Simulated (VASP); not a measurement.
# Ag in VASP: further runs, part 2 of 2

VASP 6.6.1. The steps go on from the part before.

**3. Single point, LDA**

INCAR reads:

```
SYSTEM = Ag
ALGO = Normal ; DIPOL = 0.5 0.5 0.500
EDIFF = 1E-6 ; ENCUT = 520
IDIPOL = 3 ; ISIF = 2
ISMEAR = -1 ; LASPH = .TRUE.
LCHARG = .FALSE. ; LDIPOL = .TRUE.
LREAL = .FALSE. ; LWAVE = .FALSE.
NBANDS = 30 ; NELM = 60
PREC = Accurate ; SIGMA = 0.1
```

KPOINTS reads:

```
k-points
0
G
  12 8 1
  0 0 0
```

POSCAR reads:

```
Ag
1.0
    2.8289222034      0.0000000000      0.0000000000
    0.0000000000      4.0007001470      0.0000000000
    0.0000000000      0.0000000000     20.2434000000
Ag
4
Direct
    0.2500000000      0.2500000000      0.3951909436
    0.7500000000      0.7500000000      0.4650636476
    0.2500000000      0.2500000000      0.5349363520
    0.7500000000      0.7500000000      0.6048090564
```

Potentials or basis: VASP PAW LDA potentials, release 64 (Ag).

On the command line:

```console
> cat potpaw_LDA.64/Ag/POTCAR > POTCAR
> mpirun -np 1 vasp_std > vasp.out
```

OUTCAR:

```text
SYSTEM = Ag
   EDIFF = 1E-6
   ENCUT = 520
   ISIF = 2
   ISMEAR = -1
   LASPH = .TRUE.
   LREAL = .FALSE.
   NELM = 60
   PREC = Accurate

 ion  position               nearest neighbor table
   1  0.250  0.250  0.395-   3 2.83   2 2.83   2 2.83   2 2.83   2 2.83
   2  0.750  0.750  0.465-   1 2.83   1 2.83   1 2.83   1 2.83   3 2.83   3 2.83   3 2.83   3 2.83
                             4 2.83
   3  0.250  0.250  0.535-   1 2.83   4 2.83   4 2.83   4 2.83   4 2.83   2 2.83   2 2.83   2 2.83
                             2 2.83
   4  0.750  0.750  0.605-   3 2.83   3 2.83   3 2.83   3 2.83   2 2.83

  LATTYP: Found a simple orthorhombic cell.
 ALAT       =     2.8289222034
 B/A-ratio  =     1.4142135624
 C/A-ratio  =     7.1558701670

  Lattice vectors:

 A1 = (   2.8289222034,   0.0000000000,   0.0000000000)
 A2 = (   0.0000000000,   4.0007001470,   0.0000000000)
 A3 = (   0.0000000000,   0.0000000000,  20.2434000000)

Analysis of symmetry for initial positions (statically):
=====================================================================
 Subroutine PRICEL returns:
 Original cell was already a primitive cell.

 Routine SETGRP: Setting up the symmetry group for a
 simple orthorhombic supercell.

 Subroutine GETGRP returns: Found  8 space group operations
 (whereof  2 operations were pure point group operations)
 out of a pool of  8 trial point group operations.

The static configuration has the point symmetry S_2 .
 The point group associated with its full space group is D_2h.

Analysis of symmetry for dynamics (positions and initial velocities):
=====================================================================
 Subroutine PRICEL returns:
 Original cell was already a primitive cell.

 Routine SETGRP: Setting up the symmetry group for a
 simple orthorhombic supercell.

 Subroutine GETGRP returns: Found  8 space group operations
 (whereof  2 operations were pure point group operations)
 out of a pool of  8 trial point group operations.

The dynamic configuration has the point symmetry S_2 .
 The point group associated with its full space group is D_2h.

 Subroutine INISYM returns: Found  8 space group operations
 (whereof  2 operations are pure point group operations),
 and found     1 'primitive' translations

----------------------------------------------------------------------------------------

                                     Primitive cell

  volume of cell :     229.1081

  direct lattice vectors                    reciprocal lattice vectors
     2.828922203  0.000000000  0.000000000     0.353491517  0.000000000  0.000000000
     0.000000000  4.000700147  0.000000000     0.000000000  0.249956248  0.000000000
     0.000000000  0.000000000 20.243400000     0.000000000  0.000000000  0.049398816

  length of vectors
     2.828922203  4.000700147 20.243400000     0.353491517  0.249956248  0.049398816

  position of ions in fractional coordinates (direct lattice)
     0.250000000  0.250000000  0.395190944
     0.750000000  0.750000000  0.465063648
     0.250000000  0.250000000  0.534936352
     0.750000000  0.750000000  0.604809056

  ion indices of the primitive-cell ions
   primitive index   ion index
                 1           1
                 2           2
                 3           3
                 4           4

[... 50 lines left out ...]
  0.083333  0.375000  0.000000      4.000000
  0.166667  0.375000  0.000000      4.000000
 [... further k-points ...]
   k-points           NKPTS =     35   k-points in BZ     NKDIM =     35   number of bands    NBANDS=     30
   number of dos      NEDOS =    301   number of ions     NIONS =      4
   total plane-waves  NPLWV = 115200
   dimension x,y,z NGX =    24 NGY =   30 NGZ =  160
   dimension x,y,z NGXF=    48 NGYF=   60 NGZF=  320
   ions per type =               4
   NGX,Y,Z   is equivalent  to a cutoff of  14.10, 12.47, 13.14 a.u.
   NGXF,Y,Z  is equivalent  to a cutoff of  28.21, 24.93, 26.28 a.u.
 SYSTEM =  Ag
   PREC   = accura    normal or accurate (medium, high low for compatibility)
   ISTART =      0    job   : 0-new  1-cont  2-samecut
   ICHARG =      2    charge: 1-file 2-atom 10-const
   ISPIN  =      1    spin polarized calculation?
   LNONCOLLINEAR =      F non collinear calculations
   LSORBIT =      F    spin-orbit coupling
   LASPH  =      T    aspherical Exc in radial PAW
   ENCUT  =  520.0 eV  38.22 Ry    6.18 a.u.   5.26  7.44 37.64*2*pi/ulx,y,z
   NELM   =     60;   NELMIN=  2; NELMDL= -5     # of ELM steps
   EDIFF  = 0.1E-05   stopping-criterion for ELM
   LREAL  =      F    real-space projection
   EDIFFG = 0.1E-04   stopping-criterion for IOM
   NSW    =      0    number of steps for IOM
   IBRION =     -1    ionic relax: 0-MD 1-quasi-New 2-CG
   NFREE  =      0    steps in history (QN), initial steepest desc. (CG)
   ISIF   =      2    stress and relaxation
   ISYM   =      2    0-nonsym 1-usesym 2-fastsym
   POTIM  = 0.5000    time-step for ionic-motion
   TEBEG  =    0.0;   TEEND  =   0.0 temperature during run
   PSTRESS=    0.0 pullay stress
   NELECT =      44.0000    total number of electrons
   NUPDOWN=      -1.0000    fix difference up-down
   EMIN   =  10.00;   EMAX   =-10.00  energy-range for DOS
   EFERMI =   0.00;   METHOD = LEGACY
   ISMEAR =    -1;   SIGMA  =   0.10  broadening in eV -4-tet -1-fermi 0-gaus
   EFERMI_NEDOS =   21; number of points for ismear=-14 and -15
   IALGO  =     38    algorithm
   IMIX   =      4    mixing-type and parameters
     AMIX     =   0.40;   BMIX     =  1.00
     AMIX_MAG =   1.60;   BMIX_MAG =  1.00
  volume/ion in A,a.u.               =      57.28       386.52
  Fermi-wavevector in a.u.,A,eV,Ry     =   0.944522  1.784888 12.138063  0.892122
  Thomas-Fermi vector in A             =   2.072335
   LORBIT       =      0    0 simple, 1 ext, 2 COOP (PROOUT), +10 PAW based schemes
   GGA     = CA    functional components
   LHFCALC =     F    Hartree Fock is set to
   AEXX    =    0.0000 exact exchange contribution
   IVDW    =     0    specifies the selected vdW correction
   LEPSILON=     F    determine dielectric tensor
   LRPA    =     F    only Hartree local field effects (RPA)
 non-spin polarized calculation
  energy-cutoff  :      520.00
  volume of cell :      229.11
 maximum number of plane-waves:      6206
 NGX is ok and might be reduce to    24

 number of electron      43.9999997 magnetization

 dipolmoment           0.000000      0.000000      0.000000 electrons x Angstroem

 Free energy of the ion-electron system (eV)
  ---------------------------------------------------
  ext. energy  EPLUGINS =         0.00000000
  ---------------------------------------------------
  free energy    TOTEN  =       -13.13557294 eV

  energy without entropy =      -13.08562053  energy(sigma->0) =      -13.11059673

 E-fermi :  -0.7189     XC(G=0):  -4.6445

 val. band max:       -0.7287120761   @ k =   0.1667   0.0000   0.0000
 cond. band min:      -0.6888518483   @ k =   0.1667   0.5000   0.0000
 fundamental gap:      0.0398602278
 Fermi energy:        -0.7188704508

 k-point     1 :       0.0000    0.0000    0.0000
  band No.  band energies     occupation
      1      -8.0946      2.00000
      2      -7.2044      2.00000
      3      -6.8614      2.00000
      4      -6.4301      2.00000
      5      -6.2028      2.00000
      6      -5.9264      2.00000
[... 781 lines left out ...]
     29       6.2676      0.00000
     30       6.3514      0.00000

 [... further k-points ...]

------------------------ aborting loop because EDIFF is reached ----------------------------------------

 vacuum level on the upper side and lower side of the slab       (xc-potential included)        -0.127        -0.127

  FORCE on cell =-STRESS in cart. coord.  units (eV):
  Direction    XX          YY          ZZ          XY          YZ          ZX
  --------------------------------------------------------------------------------------
  -------------------------------------------------------------------------------------
  Total       -2.8470865     -2.9403863     -1.0237726     -0.0000000      0.0000000      0.0000000
  in kB      -19.9099784    -20.5624332     -7.1593502     -0.0000000      0.0000000      0.0000000
  external PRESSURE =     -15.8772539 kB  Pullay stress =       0.0000000 kB

 VOLUME and BASIS-vectors are now :
 -----------------------------------------------------------------------------
  energy-cutoff  :      520.00
  volume of cell :      229.11
      direct lattice vectors                 reciprocal lattice vectors
     2.828922203  0.000000000  0.000000000     0.353491517  0.000000000  0.000000000
     0.000000000  4.000700147  0.000000000     0.000000000  0.249956248  0.000000000
     0.000000000  0.000000000 20.243400000     0.000000000  0.000000000  0.049398816

 POSITION                                       TOTAL-FORCE (eV/Angst)
 -----------------------------------------------------------------------------------
      0.70723      1.00018      8.00001         0.000000      0.000000      0.369898
      2.12169      3.00053      9.41447         0.000000     -0.000000     -0.408231
      0.70723      1.00018     10.82893         0.000000      0.000000      0.408231
      2.12169      3.00053     12.24339        -0.000000     -0.000000     -0.369898
 -----------------------------------------------------------------------------------
    total drift:                                0.000000      0.000000      0.000008

  FREE ENERGIE OF THE ION-ELECTRON SYSTEM (eV)
  ---------------------------------------------------
  free  energy   TOTEN  =       -13.1355729377 eV

  energy  without entropy=      -13.0856205321  energy(sigma->0) =      -13.11059673

 vacuum level on the upper side and lower side of the slab         3.740         3.740
```

stdout:

```text
POSCAR found type information on POSCAR Ag
 POSCAR found :  1 types and       4 ions
 scaLAPACK will be used
 LDA part: xc-table for (Slater(with rela. corr.)+CA(PZ))
 , standard interpolation
 POSCAR, INCAR and KPOINTS ok, starting setup
 FFT: planning ... GRIDC
 FFT: planning ... GRID_SOFT
 FFT: planning ... GRID
 WAVECAR not read
 entering main loop
```

Wall time 2.7 min (1 thread of AMD EPYC 9R45 (Zen 5), shared host); peak memory 0.33 GiB.

Results:

| Property | Result |
| --- | --- |
| Free energy | -13.1356 eV |
| Largest force | 0.408 eV/Å |
| Band gap on the k mesh | zero (bands 22 and 23 overlap by 2.73 eV) |

Forces on the atoms (eV/Å):
```
Ag   0.000  0.000  0.370
Ag   0.000  0.000 -0.408
Ag   0.000  0.000  0.408
Ag   0.000  0.000 -0.370
```

**4. Single point, LDA**

INCAR reads:

```
  PREC = Accurate
  ENCUT = 520
  EDIFF = 1E-6
  ISMEAR = -1
  SIGMA = 0.1
  LREAL = False
  LASPH = True
  NELM = 100
  ALGO = Normal
  ISIF = 2
  LWAVE = False
  LCHARG = False
  LDIPOL = True
  IDIPOL = 3
  DIPOL = 0.5 0.5 0.500
  GGA = CA
  NBANDS = 30
```

KPOINTS reads:

```
regular mesh
0
Gamma
  12 8 1
```

POSCAR reads:

```
Ag
1.0
    2.8289222034      0.0000000000      0.0000000000
    0.0000000000      4.0007001470      0.0000000000
    0.0000000000      0.0000000000     20.2434000000
Ag
4
Direct
    0.2500000000      0.2500000000      0.4000573963
    0.7500000000      0.7500000000      0.4616121522
    0.2500000000      0.2500000000      0.5383878476
    0.7500000000      0.7500000000      0.5999426035
```

Potentials or basis: VASP PAW LDA potentials, release 64 (Ag).

On the command line:

```console
> cat potpaw_LDA.64/Ag/POTCAR > POTCAR
> mpirun -np 1 vasp_std > vasp.out
```

OUTCAR:

```text
PREC = Accurate
   ENCUT = 520
   EDIFF = 1E-6
   ISMEAR = -1
   LREAL = False
   LASPH = True
   NELM = 100
   ISIF = 2
   GGA = CA

 ion  position               nearest neighbor table
   1  0.250  0.250  0.400-   2 2.75   2 2.75   2 2.75   2 2.75   3 2.80
   2  0.750  0.750  0.462-   1 2.75   1 2.75   1 2.75   1 2.75   4 2.80   3 2.90   3 2.90   3 2.90
                             3 2.90
   3  0.250  0.250  0.538-   4 2.75   4 2.75   4 2.75   4 2.75   1 2.80   2 2.90   2 2.90   2 2.90
                             2 2.90
   4  0.750  0.750  0.600-   3 2.75   3 2.75   3 2.75   3 2.75   2 2.80

  LATTYP: Found a simple orthorhombic cell.
 ALAT       =     2.8289222034
 B/A-ratio  =     1.4142135624
 C/A-ratio  =     7.1558701670

[... 999 lines left out ...]
  Total       -1.8204461     -1.4064543      0.0174767     -0.0000000      0.0000000      0.0000000
  in kB      -12.7305729     -9.8354841      0.1222166     -0.0000000      0.0000000      0.0000000
  external PRESSURE =      -7.4812801 kB  Pullay stress =       0.0000000 kB

 VOLUME and BASIS-vectors are now :
 -----------------------------------------------------------------------------
  energy-cutoff  :      520.00
  volume of cell :      229.11
      direct lattice vectors                 reciprocal lattice vectors
     2.828922203  0.000000000  0.000000000     0.353491517  0.000000000  0.000000000
     0.000000000  4.000700147  0.000000000     0.000000000  0.249956248  0.000000000
     0.000000000  0.000000000 20.243400000     0.000000000  0.000000000  0.049398816

 POSITION                                       TOTAL-FORCE (eV/Angst)
 -----------------------------------------------------------------------------------
      0.70723      1.00018      8.09852         0.000000     -0.000000     -0.012963
      2.12169      3.00053      9.34460         0.000000      0.000000      0.001647
      0.70723      1.00018     10.89880        -0.000000      0.000000     -0.001647
      2.12169      3.00053     12.14488        -0.000000      0.000000      0.012963
 -----------------------------------------------------------------------------------
    total drift:                                0.000000      0.000000      0.000008

  FREE ENERGIE OF THE ION-ELECTRON SYSTEM (eV)
  ---------------------------------------------------
  free  energy   TOTEN  =       -13.2003484058 eV

  energy  without entropy=      -13.1497671685  energy(sigma->0) =      -13.17505779

 vacuum level on the upper side and lower side of the slab         3.747         3.747
```

Wall time 2.8 min (1 thread of AMD EPYC 9R45 (Zen 5), shared host); peak memory 0.33 GiB.

What came out:

| Property | Result |
| --- | --- |
| Free energy | -13.2003 eV |
| Largest force | 0.013 eV/Å |
| Band gap on the k mesh | zero (bands 22 and 23 overlap by 2.81 eV) |

Forces on the atoms (eV/Å):
```
Ag   0.000  0.000 -0.013
Ag   0.000  0.000  0.002
Ag   0.000  0.000 -0.002
Ag   0.000  0.000  0.013
```

Levels at points of the mesh, in eV from the Fermi level:
```
           k point  band 19  band 20  band 21  band 22  band 23  band 24  band 25  band 26
(0.00, 0.00, 0.00)    -3.19    -3.07    -2.75    -2.74    -0.52     2.45     2.88     4.20
(0.50, 0.00, 0.00)    -2.90    -2.90    -0.06    -0.06     1.34     1.34     4.56     4.56
(0.00, 0.50, 0.00)    -2.96    -2.96    -2.89    -2.89    -0.99    -0.99     1.67     1.67
(0.50, 0.50, 0.00)    -2.90    -2.90     0.74     0.74     3.74     3.74     4.19     4.19
```

The gap in the log of VASP goes by the Fermi energy; the results here count the filled bands.